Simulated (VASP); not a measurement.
# ZnSe (zincblende type) (F-43m) in VASP: a series of runs

The runs below take ZnSe (zincblende type) through single point, with LDA.

Program: VASP 6.6.1. These are calculated values, not measurements. Logs are shortened: lines on timing, memory, paths and dates and some standing lists are left out, and cuts for length are marked.

## 1. The cell of the first run

Symmetry: F-43m, No. 216, cubic system. The conventional cell has a = 4.562 Å, b = 4.562 Å, c = 4.562 Å, α = 90.00°, β = 90.00°, γ = 90.00°. Zn (site symmetry -43m) has 4 Se at 1.98 Å within 2.6 Å. Within 2.6 Å of Se (site symmetry -43m) lie 4 Zn at 1.98 Å.

## 2. Single point, LDA (11.87 Å³/atom)

INCAR reads:

```
SYSTEM = ZnSe
  PREC = Accurate
  ENCUT = 500
  EDIFF = 1E-6
  ISMEAR = -1
  SIGMA = 0.08
  LREAL = .FALSE.
  LASPH = .TRUE.
  NELM = 120
  ALGO = Normal
  ISIF = 2
  LWAVE = .FALSE.
  LCHARG = .FALSE.
  NBANDS = 16
  GGA_COMPAT = .FALSE.
```

KPOINTS reads:

```
regular mesh
0
G
  11 11 11
  0 0 0
```

POSCAR reads:

```
ZnSe
1.0
    0.0000000000      2.2809103470      2.2809103470
    2.2809103470      0.0000000000      2.2809103470
    2.2809103470      2.2809103470      0.0000000000
Zn Se
1 1
Direct
    0.0000000000      0.0000000000      0.0000000000
    0.2500000000      0.2500000000      0.2500000000
```

Potentials or basis: VASP PAW LDA potentials, release 64 (Zn, Se).

Started as:

```bash
$ cat potpaw_LDA.64/Zn/POTCAR potpaw_LDA.64/Se/POTCAR > POTCAR
$ mpirun -np 1 vasp_std > vasp.out
```

OUTCAR:

```text
SYSTEM = ZnSe
   PREC = Accurate
   ENCUT = 500
   EDIFF = 1E-6
   ISMEAR = -1
   LREAL = .FALSE.
   LASPH = .TRUE.
   NELM = 120
   ISIF = 2

 ion  position               nearest neighbor table
   1  0.000  0.000  0.000-   2 1.98   2 1.98   2 1.98   2 1.98
   2  0.250  0.250  0.250-   1 1.98   1 1.98   1 1.98   1 1.98

  LATTYP: Found a face centered cubic cell.
 ALAT       =     4.5618206940

  Lattice vectors:

 A1 = (   0.0000000000,   2.2809103470,   2.2809103470)
 A2 = (   2.2809103470,   0.0000000000,   2.2809103470)
 A3 = (   2.2809103470,   2.2809103470,   0.0000000000)

Analysis of symmetry for initial positions (statically):
=====================================================================
 Subroutine PRICEL returns:
 Original cell was already a primitive cell.

 Routine SETGRP: Setting up the symmetry group for a
 face centered cubic supercell.

 Subroutine GETGRP returns: Found 24 space group operations
 (whereof 24 operations were pure point group operations)
 out of a pool of 48 trial point group operations.

The static configuration has the point symmetry T_d .

Analysis of symmetry for dynamics (positions and initial velocities):
=====================================================================
 Subroutine PRICEL returns:
 Original cell was already a primitive cell.

 Routine SETGRP: Setting up the symmetry group for a
 face centered cubic supercell.

 Subroutine GETGRP returns: Found 24 space group operations
 (whereof 24 operations were pure point group operations)
 out of a pool of 48 trial point group operations.

The dynamic configuration has the point symmetry T_d .

 Subroutine INISYM returns: Found 24 space group operations
 (whereof 24 operations are pure point group operations),
 and found     1 'primitive' translations

----------------------------------------------------------------------------------------

                                     Primitive cell

  volume of cell :      23.7331

  direct lattice vectors                    reciprocal lattice vectors
     0.000000000  2.280910347  2.280910347    -0.219210720  0.219210720  0.219210720
     2.280910347  0.000000000  2.280910347     0.219210720 -0.219210720  0.219210720
     2.280910347  2.280910347  0.000000000     0.219210720  0.219210720 -0.219210720

  length of vectors
     3.225694347  3.225694347  3.225694347     0.379684105  0.379684105  0.379684105

  position of ions in fractional coordinates (direct lattice)
     0.000000000  0.000000000  0.000000000
     0.250000000  0.250000000  0.250000000

  ion indices of the primitive-cell ions
   primitive index   ion index
                 1           1
                 2           2

----------------------------------------------------------------------------------------

 KPOINTS: regular mesh

Automatic generation of k-mesh.
 Grid dimensions read from file:
 generate k-points for:   11   11   11

 Generating k-lattice:

  Cartesian coordinates                     Fractional coordinates (reciprocal lattice)
    -0.019928247  0.019928247  0.019928247     0.090909091  0.000000000  0.000000000
     0.019928247 -0.019928247  0.019928247     0.000000000  0.090909091  0.000000000
     0.019928247  0.019928247 -0.019928247     0.000000000  0.000000000  0.090909091

  Length of vectors
     0.034516737  0.034516737  0.034516737

  Shift w.r.t. Gamma in fractional coordinates (k-lattice)
     0.000000000  0.000000000  0.000000000

 Subroutine IBZKPT returns following result:
 ===========================================

 Found     56 irreducible k-points:

 Following reciprocal coordinates:
            Coordinates               Weight
  0.000000  0.000000  0.000000      1.000000
  0.090909  0.000000  0.000000      8.000000
  0.181818  0.000000  0.000000      8.000000
  0.272727  0.000000  0.000000      8.000000
  0.363636  0.000000  0.000000      8.000000
  0.454545  0.000000  0.000000      8.000000
[... 16 lines left out ...]
 -0.272727  0.181818  0.000000     24.000000
 -0.181818  0.181818  0.000000     12.000000
 [... further k-points ...]
   k-points           NKPTS =     56   k-points in BZ     NKDIM =     56   number of bands    NBANDS=     16
   number of dos      NEDOS =    301   number of ions     NIONS =      2
   total plane-waves  NPLWV =  13824
   dimension x,y,z NGX =    24 NGY =   24 NGZ =   24
   dimension x,y,z NGXF=    48 NGYF=   48 NGZF=   48
   ions per type =               1   1
   NGX,Y,Z   is equivalent  to a cutoff of  12.37, 12.37, 12.37 a.u.
   NGXF,Y,Z  is equivalent  to a cutoff of  24.74, 24.74, 24.74 a.u.
 SYSTEM =  ZnSe
   PREC   = accura    normal or accurate (medium, high low for compatibility)
   ISTART =      0    job   : 0-new  1-cont  2-samecut
   ICHARG =      2    charge: 1-file 2-atom 10-const
   ISPIN  =      1    spin polarized calculation?
   LNONCOLLINEAR =      F non collinear calculations
   LSORBIT =      F    spin-orbit coupling
   LASPH  =      T    aspherical Exc in radial PAW
   ENCUT  =  500.0 eV  36.75 Ry    6.06 a.u.   5.88  5.88  5.88*2*pi/ulx,y,z
   NELM   =    120;   NELMIN=  2; NELMDL= -5     # of ELM steps
   EDIFF  = 0.1E-05   stopping-criterion for ELM
   LREAL  =      F    real-space projection
   EDIFFG = 0.1E-04   stopping-criterion for IOM
   NSW    =      0    number of steps for IOM
   IBRION =     -1    ionic relax: 0-MD 1-quasi-New 2-CG
   NFREE  =      0    steps in history (QN), initial steepest desc. (CG)
   ISIF   =      2    stress and relaxation
   ISYM   =      2    0-nonsym 1-usesym 2-fastsym
   POTIM  = 0.5000    time-step for ionic-motion
   TEBEG  =    0.0;   TEEND  =   0.0 temperature during run
   PSTRESS=    0.0 pullay stress
   NELECT =      18.0000    total number of electrons
   NUPDOWN=      -1.0000    fix difference up-down
   EMIN   =  10.00;   EMAX   =-10.00  energy-range for DOS
   EFERMI =   0.00;   METHOD = LEGACY
   ISMEAR =    -1;   SIGMA  =   0.08  broadening in eV -4-tet -1-fermi 0-gaus
   EFERMI_NEDOS =   21; number of points for ismear=-14 and -15
   IALGO  =     38    algorithm
   IMIX   =      4    mixing-type and parameters
     AMIX     =   0.40;   BMIX     =  1.00
     AMIX_MAG =   1.60;   BMIX_MAG =  1.00
  volume/ion in A,a.u.               =      11.87        80.08
  Fermi-wavevector in a.u.,A,eV,Ry     =   1.492958  2.821281 30.326327  2.228922
  Thomas-Fermi vector in A             =   2.605419
   LORBIT       =      0    0 simple, 1 ext, 2 COOP (PROOUT), +10 PAW based schemes
   GGA     = CA    functional components
   LHFCALC =     F    Hartree Fock is set to
   AEXX    =    0.0000 exact exchange contribution
   IVDW    =     0    specifies the selected vdW correction
   LEPSILON=     F    determine dielectric tensor
   LRPA    =     F    only Hartree local field effects (RPA)
 non-spin polarized calculation
  energy-cutoff  :      500.00
  volume of cell :       23.73
 maximum number of plane-waves:       612
   NGX = 11   NGY = 11   NGZ = 11

 number of electron      18.0000016 magnetization

 Free energy of the ion-electron system (eV)
  ---------------------------------------------------
  ext. energy  EPLUGINS =         0.00000000
  ---------------------------------------------------
  free energy    TOTEN  =        -1.41402843 eV

  energy without entropy =       -1.41393531  energy(sigma->0) =       -1.41398187

 E-fermi :  10.3874     XC(G=0): -12.9227

 val. band max:       10.0638525443   @ k =   0.0000   0.0000   0.0000
 cond. band min:      10.7516119574   @ k =   0.4545   0.4545   0.0000
 fundamental gap:      0.6877594131
 Fermi energy:        10.3874352568

 k-point     1 :       0.0000    0.0000    0.0000
  band No.  band energies     occupation
      1     -10.0410      2.00000
      2      -1.5934      2.00000
      3      -1.5934      2.00000
      4      -1.5934      2.00000
      5      -0.4177      2.00000
      6      -0.4177      2.00000
[... 8 lines left out ...]
     15      22.7279      0.00000
     16      22.7279      0.00000

 k-point     2 :       0.0909    0.0000    0.0000
  band No.  band energies     occupation
      1      -9.8985      2.00000
      2      -1.6258      2.00000
      3      -1.5653      2.00000
      4      -1.5653      2.00000
      5      -0.4247      2.00000
      6      -0.4247      2.00000
[... 8 lines left out ...]
     15      21.4056      0.00000
     16      22.0510      0.00000

 k-point     3 :       0.1818    0.0000    0.0000
  band No.  band energies     occupation
      1      -9.4868      2.00000
      2      -1.7036      2.00000
      3      -1.4947      2.00000
      4      -1.4947      2.00000
      5      -0.4348      2.00000
      6      -0.4348      2.00000
[... 8 lines left out ...]
     15      20.5398      0.00000
     16      21.7310      0.00000

 k-point     4 :       0.2727    0.0000    0.0000
  band No.  band energies     occupation
      1      -8.8648      2.00000
      2      -1.7731      2.00000
      3      -1.4178      2.00000
      4      -1.4178      2.00000
      5      -0.4241      2.00000
      6      -0.4241      2.00000
[... 8 lines left out ...]
     15      21.0559      0.00000
     16      22.0040      0.00000
[... 324 lines left out ...]
 k-point    22 :      -0.3636    0.1818    0.0000
  band No.  band energies     occupation
      1      -7.4731      2.00000
      2      -1.5190      2.00000
      3      -1.3426      2.00000
      4      -1.2106      2.00000
      5      -0.4295      2.00000
      6      -0.2457      2.00000
[... 8 lines left out ...]
     15      23.5247      0.00000
     16      25.3455      0.00000

 k-point    23 :      -0.2727    0.1818    0.0000
  band No.  band energies     occupation
      1      -8.0188      2.00000
      2      -1.6755      2.00000
      3      -1.4169      2.00000
      4      -1.2687      2.00000
      5      -0.4980      2.00000
      6      -0.2855      2.00000
[... 8 lines left out ...]
     15      24.4158      0.00000
     16      27.0248      0.00000

 k-point    24 :      -0.1818    0.1818    0.0000
  band No.  band energies     occupation
      1      -8.6568      2.00000
      2      -1.7666      2.00000
      3      -1.4100      2.00000
      4      -1.3589      2.00000
      5      -0.5140      2.00000
      6      -0.3381      2.00000
[... 8 lines left out ...]
     15      24.3487      0.00000
     16      25.5173      0.00000

 [... further k-points ...]

------------------------ aborting loop because EDIFF is reached ----------------------------------------

  FORCE on cell =-STRESS in cart. coord.  units (eV):
  Direction    XX          YY          ZZ          XY          YZ          ZX
  --------------------------------------------------------------------------------------
  -------------------------------------------------------------------------------------
  Total       25.0943560     25.0943560     25.0943560      0.0000000      0.0000000      0.0000000
  in kB     1694.0725085   1694.0725085   1694.0725085      0.0000000      0.0000000      0.0000000
  external PRESSURE =    1694.0725085 kB  Pullay stress =       0.0000000 kB

 VOLUME and BASIS-vectors are now :
 -----------------------------------------------------------------------------
  energy-cutoff  :      500.00
  volume of cell :       23.73
      direct lattice vectors                 reciprocal lattice vectors
     0.000000000  2.280910347  2.280910347    -0.219210720  0.219210720  0.219210720
     2.280910347  0.000000000  2.280910347     0.219210720 -0.219210720  0.219210720
     2.280910347  2.280910347  0.000000000     0.219210720  0.219210720 -0.219210720

 POSITION                                       TOTAL-FORCE (eV/Angst)
 -----------------------------------------------------------------------------------
      0.00000      0.00000      0.00000         0.000000      0.000000      0.000000
      1.14046      1.14046      1.14046        -0.000000     -0.000000     -0.000000
 -----------------------------------------------------------------------------------
    total drift:                                0.000005      0.000005      0.000004

  FREE ENERGIE OF THE ION-ELECTRON SYSTEM (eV)
  ---------------------------------------------------
  free  energy   TOTEN  =        -1.4140284323 eV

  energy  without entropy=       -1.4139353058  energy(sigma->0) =       -1.41398187
```

Run time: 29 s. Hardware: 1 thread of Intel Xeon 8259CL, shared host; peak memory 0.14 GiB.

What came out:

| Item | Value |
| --- | --- |
| Free energy | -1.4140 eV |
| Pressure | 169.4 GPa |
| Band gap on the k mesh | 0.69 eV (least direct gap 4.10 eV) |

Levels at points of the mesh, in eV from the valence-band top:
```csv
k point,band 6,band 7,band 8,band 9,band 10,band 11,band 12,band 13
"(0.00, 0.00, 0.00)",-10.48,0.00,0.00,0.00,4.10,4.67,4.67,4.67
```

Caveat: the cell stands under pressure; semilocal functionals underestimate gaps, and a narrow one can read as zero; an odd mesh through Γ misses points on the zone boundary, where band edges can lie.

## 3. Single point, LDA (11.87 Å³/atom)

INCAR reads:

```
PREC     = Accurate       # precision mode
ENCUT    = 500            # plane-wave cutoff, eV
EDIFF    = 1E-6           # SCF threshold, eV
ISMEAR   = -1             # smearing method
SIGMA    = 0.08           # smearing width, eV
LREAL    = F              # projectors in reciprocal space
LASPH    = T              # aspherical terms in the spheres
NELM     = 120            # most SCF steps
ALGO     = Normal         # electronic algorithm
ISIF     = 2              # what is computed and relaxed
LWAVE    = F              # write WAVECAR
LCHARG   = T              # write CHGCAR
GGA      = CA             # functional
LELF     = T              # ELF
LVHAR    = T            
NBANDS   = 16             # bands
GGA_COMPAT= F
```

KPOINTS reads:

```
Automatic mesh
0
Gamma
  11 11 11
```

POSCAR is that of step 2.

Potentials or basis: VASP PAW LDA potentials, release 64 (Zn, Se).

Started as:

```bash
$ cat potpaw_LDA.64/Zn/POTCAR potpaw_LDA.64/Se/POTCAR > POTCAR
$ mpirun -np 1 vasp_std > vasp.out
```

Run time: 28 s. Hardware: 1 thread of Intel Xeon 8259CL, shared host; peak memory 0.14 GiB.

It converged, with:

```yaml
Free_energy: -1.4140 eV
Pressure: 169.4 GPa
Band_gap_on_the_k_mesh: 0.69 eV (least direct gap 4.10 eV)
```

Levels at points of the mesh, in eV from the valence-band top:
| k point | band 5 | band 6 | band 7 | band 8 | band 9 | band 10 | band 11 | band 12 | band 13 | band 14 |
| --- | --- | --- | --- | --- | --- | --- | --- | --- | --- | --- |
| (0.00, 0.00, 0.00) | -10.48 | -10.48 | 0.00 | 0.00 | 0.00 | 4.10 | 4.67 | 4.67 | 4.67 | 11.82 |

Caveat: the cell stands under pressure; semilocal functionals underestimate gaps, and a narrow one can read as zero; an odd mesh through Γ misses points on the zone boundary, where band edges can lie.

(Continued in part 2 of 2.)
